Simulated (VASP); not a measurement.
# Te (P2_12_12) in VASP: relaxation of cell and atoms with r2SCAN

Aim: the relaxation of cell and atoms of Te with r2SCAN.

Program: VASP 6.6.1. These are calculated values, not measurements. Logs are shortened: lines on timing, memory, paths and dates and some standing lists are left out, and cuts for length are marked.

**1. The cell of the first run**

The structure is orthorhombic, space group P2_12_12 (No. 18). The conventional cell has a = 5.471 Å, b = 8.369 Å, c = 3.080 Å, α = 90.00°, β = 90.00°, γ = 90.00°. Within 3.6 Å of Te (site symmetry 1) lie 3 Te at 2.74 to 3.08 Å.

**2. Relaxation of cell and atoms, r2SCAN**

POSCAR reads:

```
Te
1.0
    5.4710358333      0.0000000000      0.0000000000
    0.0000000000      8.3693398200      0.0000000000
    0.0000000000      0.0000000000      3.0803180595
Te
4
Direct
    0.8107647500      0.1069269300      0.2361167600
    0.6892352500      0.6069269300      0.7638832400
    0.1892352500      0.8930730700      0.2361167600
    0.3107647500      0.3930730700      0.7638832400
```

INCAR.step1 reads:

```
PREC     = Accurate       # precision mode
ENCUT    = 550            # plane-wave cutoff, eV
ISMEAR   = 0              # smearing method
SIGMA    = 0.1            # smearing width, eV
LREAL    = F              # projectors in reciprocal space
LASPH    = T              # aspherical terms in the spheres
NELM     = 120            # most SCF steps
GGA      = PE             # functional
ALGO     = Normal         # electronic algorithm
EDIFF    = 1E-5           # SCF threshold, eV
LWAVE    = T              # write WAVECAR
LCHARG   = F              # write CHGCAR
GGA_COMPAT= F            
IBRION   = 2              # ionic algorithm
ISIF     = 3              # what is computed and relaxed
EDIFFG   = -0.005         # ionic threshold
NELMIN   = 4            
NSW      = 100            # ionic steps
KPAR     = 4
```

INCAR.step2 reads:

```
PREC     = Accurate       # precision mode
ENCUT    = 550            # plane-wave cutoff, eV
EDIFF    = 1E-7           # SCF threshold, eV
ISMEAR   = 0              # smearing method
SIGMA    = 0.1            # smearing width, eV
LREAL    = F              # projectors in reciprocal space
LASPH    = T              # aspherical terms in the spheres
NELM     = 120            # most SCF steps
ALGO     = Normal         # electronic algorithm
ISIF     = 3              # what is computed and relaxed
LWAVE    = F              # write WAVECAR
LCHARG   = F              # write CHGCAR
METAGGA  = R2SCAN         # meta-GGA
LMIXTAU  = T            
IBRION   = 2              # ionic algorithm
NSW      = 100            # ionic steps
EDIFFG   = -0.01          # ionic threshold
ISTART   = 1            
GGA_COMPAT= F            
NELMIN   = 4            
KPAR     = 4
```

KPOINTS reads:

```
Automatic mesh
0
Gamma
  8 6 16
```

Potentials or basis: VASP PAW PBE potentials, release 64 (Te).

Started as:

```bash
> cat potpaw_PBE.64/Te/POTCAR > POTCAR
> cp INCAR.step1 INCAR
> mpirun -np 4 vasp_std > vasp.out
> cp INCAR.step2 INCAR
> mpirun -np 4 vasp_std > vasp.out
```

OUTCAR:

```text
PREC = Accurate
   ENCUT = 550
   EDIFF = 1E-7
   ISMEAR = 0
   LREAL = F
   LASPH = T
   NELM = 120
   ISIF = 3
   METAGGA = R2SCAN
   IBRION = 2
   NSW = 100
   EDIFFG = -0.01
   ISTART = 1
   NELMIN = 4

 ion  position               nearest neighbor table
   1  0.811  0.107  0.236-   3 2.74
   2  0.689  0.607  0.764-   4 2.74
   3  0.189  0.893  0.236-   1 2.74
   4  0.311  0.393  0.764-   2 2.74

  LATTYP: Found a simple orthorhombic cell.
 ALAT       =     3.0803180595
 B/A-ratio  =     1.7761269218
 C/A-ratio  =     2.7170375456

  Lattice vectors:

 A1 = (   0.0000000000,   0.0000000000,   3.0803180595)
 A2 = (   5.4710358333,   0.0000000000,   0.0000000000)
 A3 = (   0.0000000000,   8.3693398200,   0.0000000000)

Analysis of symmetry for initial positions (statically):
=====================================================================
 Subroutine PRICEL returns:
 Original cell was already a primitive cell.

 Routine SETGRP: Setting up the symmetry group for a
 simple orthorhombic supercell.

 Subroutine GETGRP returns: Found  4 space group operations
 (whereof  2 operations were pure point group operations)
 out of a pool of  8 trial point group operations.

The static configuration has the point symmetry C_2 .
 The point group associated with its full space group is D_2 .

Analysis of symmetry for dynamics (positions and initial velocities):
=====================================================================
 Subroutine PRICEL returns:
 Original cell was already a primitive cell.

 Routine SETGRP: Setting up the symmetry group for a
 simple orthorhombic supercell.

 Subroutine GETGRP returns: Found  4 space group operations
 (whereof  2 operations were pure point group operations)
 out of a pool of  8 trial point group operations.

The dynamic configuration has the point symmetry C_2 .
 The point group associated with its full space group is D_2 .

 Subroutine INISYM returns: Found  4 space group operations
 (whereof  2 operations are pure point group operations),
 and found     1 'primitive' translations

----------------------------------------------------------------------------------------

                                     Primitive cell

  volume of cell :     141.0446

[... 99 lines left out ...]
   ISYM   =      2    0-nonsym 1-usesym 2-fastsym
   POTIM  = 0.5000    time-step for ionic-motion
   TEBEG  =    0.0;   TEEND  =   0.0 temperature during run
   PSTRESS=    0.0 pullay stress
   NELECT =      24.0000    total number of electrons
   NUPDOWN=      -1.0000    fix difference up-down
   EMIN   =  10.00;   EMAX   =-10.00  energy-range for DOS
   EFERMI =   0.00;   METHOD = LEGACY
   ISMEAR =     0;   SIGMA  =   0.10  broadening in eV -4-tet -1-fermi 0-gaus
   EFERMI_NEDOS =   21; number of points for ismear=-14 and -15
   IALGO  =     38    algorithm
   IMIX   =      4    mixing-type and parameters
     AMIX     =   0.40;   BMIX     =  1.00
     AMIX_MAG =   1.60;   BMIX_MAG =  1.00
  volume/ion in A,a.u.               =      35.26       237.95
  Fermi-wavevector in a.u.,A,eV,Ry     =   0.907179  1.714320 11.197245  0.822974
  Thomas-Fermi vector in A             =   2.030956
   LORBIT       =      0    0 simple, 1 ext, 2 COOP (PROOUT), +10 PAW based schemes
   METAGGA = R2SCAN    functional components
   LHFCALC =     F    Hartree Fock is set to
   AEXX    =    0.0000 exact exchange contribution
   IVDW    =     0    specifies the selected vdW correction
   LEPSILON=     F    determine dielectric tensor
   LRPA    =     F    only Hartree local field effects (RPA)
 conjugate gradient relaxation of ions
 non-spin polarized calculation
 Gauss-broadening in eV      SIGMA  =   0.10
  energy-cutoff  :      550.00
  volume of cell :      141.04
 maximum number of plane-waves:      4180
 NGX is ok and might be reduce to    42

--------------------------------------- Ionic step        1  -------------------------------------------

 number of electron      23.9999999 magnetization

 Free energy of the ion-electron system (eV)
  ---------------------------------------------------
  ext. energy  EPLUGINS =         0.00000000
  ---------------------------------------------------
  free energy    TOTEN  =      -101.23406728 eV

  energy without entropy =     -101.22443350  energy(sigma->0) =     -101.22925039

------------------------ aborting loop because EDIFF is reached ----------------------------------------

  FORCE on cell =-STRESS in cart. coord.  units (eV):
  Direction    XX          YY          ZZ          XY          YZ          ZX
  --------------------------------------------------------------------------------------
  -------------------------------------------------------------------------------------
  Total       -0.1371349      0.1624008      0.8595458      0.0000000      0.0000000      0.0000000
  in kB       -1.5577659      1.8447709      9.7638996      0.0000000      0.0000000      0.0000000
  external PRESSURE =       3.3503015 kB  Pullay stress =       0.0000000 kB
[... 291 lines left out ...]
--------------------------------------- Ionic step        9  -------------------------------------------

 number of electron      24.0000000 magnetization

 Free energy of the ion-electron system (eV)
  ---------------------------------------------------
  ext. energy  EPLUGINS =         0.00000000
  ---------------------------------------------------
  free energy    TOTEN  =      -101.24235761 eV

  energy without entropy =     -101.23482123  energy(sigma->0) =     -101.23858942

 E-fermi :   5.3227     XC(G=0):  -9.3517

 val. band max:        5.3181836854   @ k =   0.3750   0.0000   0.3125
 cond. band min:       5.3267106344   @ k =   0.2500   0.1667   0.3750
 fundamental gap:      0.0085269490
 Fermi energy:         5.3227077543

 k-point     1 :       0.0000    0.0000    0.0000
  band No.  band energies     occupation
      1      -8.7220      2.00000
      2      -8.0581      2.00000
      3      -6.3206      2.00000
      4      -5.5218      2.00000
      5       0.4401      2.00000
      6       0.7757      2.00000
[... 433 lines left out ...]
      3      -6.2736      2.00000
      4      -6.0645      2.00000
      5      -0.0978      2.00000
      6       0.2316      2.00000
[... 8 lines left out ...]
     15       8.9097      0.00000
     16       9.1005      0.00000

 [... further k-points ...]

------------------------ aborting loop because EDIFF is reached ----------------------------------------

  FORCE on cell =-STRESS in cart. coord.  units (eV):
  Direction    XX          YY          ZZ          XY          YZ          ZX
  --------------------------------------------------------------------------------------
  -------------------------------------------------------------------------------------
  Total        0.0010774      0.0395477     -0.0076763      0.0000000      0.0000000      0.0000000
  in kB        0.0123498      0.4533182     -0.0879903      0.0000000      0.0000000      0.0000000
  external PRESSURE =       0.1258926 kB  Pullay stress =       0.0000000 kB
[... 19 lines left out ...]
  FREE ENERGIE OF THE ION-ELECTRON SYSTEM (eV)
  ---------------------------------------------------
  free  energy   TOTEN  =      -101.2423576102 eV

  energy  without entropy=     -101.2348212293  energy(sigma->0) =     -101.23858942

 reached required accuracy - stopping structural energy minimisation
```

OUTCAR.step1:

```text
PREC = Accurate
   ENCUT = 550
   ISMEAR = 0
   LREAL = F
   LASPH = T
   NELM = 120
   GGA = PE
   EDIFF = 1E-5
   IBRION = 2
   ISIF = 3
   EDIFFG = -0.005
[... 870 lines left out ...]

 val. band max:        6.3277807363   @ k =   0.0000   0.3333   0.3125
 cond. band min:       6.3357901725   @ k =   0.2500   0.5000   0.5000
 fundamental gap:      0.0080094362
 Fermi energy:         6.3333397071

 k-point     1 :       0.0000    0.0000    0.0000
  band No.  band energies     occupation
      1      -7.2118      2.00000
      2      -5.8901      2.00000
      3      -5.8439      2.00000
      4      -3.7896      2.00000
      5       1.8287      2.00000
      6       2.1334      2.00000
[... 478 lines left out ...]
  FREE ENERGIE OF THE ION-ELECTRON SYSTEM (eV)
  ---------------------------------------------------
  free  energy   TOTEN  =       -12.3997043353 eV

  energy  without entropy=      -12.3875817041  energy(sigma->0) =      -12.39364302
```

Run time: 45 min. Hardware: 4 MPI ranks of Intel Xeon 6975P-C (Granite Rapids), shared host; peak memory 0.53 GiB.

Results:

| Property | Result |
| --- | --- |
| Free energy | -101.2424 eV |
| Relaxed volume | 34.94 Å³/atom |
| Relaxed cell | a = 5.353 Å, b = 8.434 Å, c = 3.096 Å, α = 90.00°, β = 90.00°, γ = 90.00° |
| Space group after relaxing (to 0.1 Å) | P2_12_12 (No. 18) |
| Energy gained by relaxing | 2.1 meV/atom |
| Ionic steps | 9 |
| Pressure after relaxing | 0.0 GPa |
| Largest force after relaxing | 0.009 eV/Å |
| Band gap on the k mesh | zero (bands 12 and 13 overlap by 3.05 eV) |

Forces in eV/Å, atoms in the order of the input:
```
Te  -0.001 -0.009 -0.002
Te   0.001 -0.009  0.002
Te   0.001  0.009 -0.002
Te  -0.001  0.009  0.002
```

The path:
| step | energy change (eV) | largest force (eV/Å) | pressure (GPa) | volume (Å³) |
| --- | --- | --- | --- | --- |
| 1 | 0.0000 | 0.0877 | 0.34 | 141.04 |
| 2 | -0.0017 | 0.0347 | -0.41 | 142.55 |
| 3 | -0.0032 | 0.0553 | -0.11 | 141.94 |
| 4 | -0.0046 | 0.0391 | -0.12 | 141.66 |
| 5 | -0.0069 | 0.0124 | -0.12 | 141.00 |
| 6 | -0.0075 | 0.0741 | -0.10 | 139.66 |
| 7 | -0.0079 | 0.0461 | -0.11 | 140.20 |
| 8 | -0.0073 | 0.0627 | 0.23 | 139.08 |
| 9 | -0.0083 | 0.0092 | 0.01 | 139.77 |

Final structure:
```
Te
1.0
     5.35283    0.00000    0.00000
     0.00000    8.43395    0.00000
     0.00000    0.00000    3.09610
Te
4
Direct
  0.80727 0.10805 0.23598
  0.69273 0.60805 0.76402
  0.19273 0.89195 0.23598
  0.30727 0.39195 0.76402
```

Caveat: the PAW data sets were made with another functional, which shifts forces and pressure a little; spin-orbit coupling is left out, which moves the levels of the heavy elements.
